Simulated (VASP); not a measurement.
**Cd: single point with PBE**

The system is Cd.

```xyz
2
Lattice="-2.2417 1.9006 1.4969 1.9006 -2.2417 1.4969 4.2982 4.2982 -2.1216" Properties=species:S:1:pos:R:3 pbc="T T T"
Cd   -1.7231    1.3820    1.4969
Cd    0.4244    3.5327    0.4361
```

```
Program                : VASP 6.6.1
Task                   : single point
Functional             : PBE
Potentials or basis    : VASP PAW PBE potentials, release 64 (Cd)
Cutoff                 : 520 eV
k mesh                 : 15 × 15 × 7
Occupations            : fermi-dirac, width 0.1 eV
Spin                   : no spin polarisation
Dipole correction      : no
Further INCAR settings : ALGO = Normal; EDIFF = 1e-06; NBANDS = 19
```

```yaml
Pressure: -2.5 GPa
Band_gap_on_the_k_mesh: zero (bands 12 and 13 overlap by 3.20 eV)
```

Stress tensor (GPa, compression positive):
```
-2.17  0.15  0.13
 0.15 -2.17  0.13
 0.13  0.13 -3.07
```

Levels at points of the mesh, in eV from the Fermi level:
```tsv
k point	band 9	band 10	band 11	band 12	band 13	band 14	band 15	band 16
(0.00, 0.00, 0.00)	-8.32	-8.10	-7.78	-2.31	-2.11	10.08	11.35	12.83
```

Wall time 2.4 min on 1 thread of AMD EPYC 9R45 96-Core Processor (Zen 5), with other jobs on the host, peak memory 0.41 GiB.
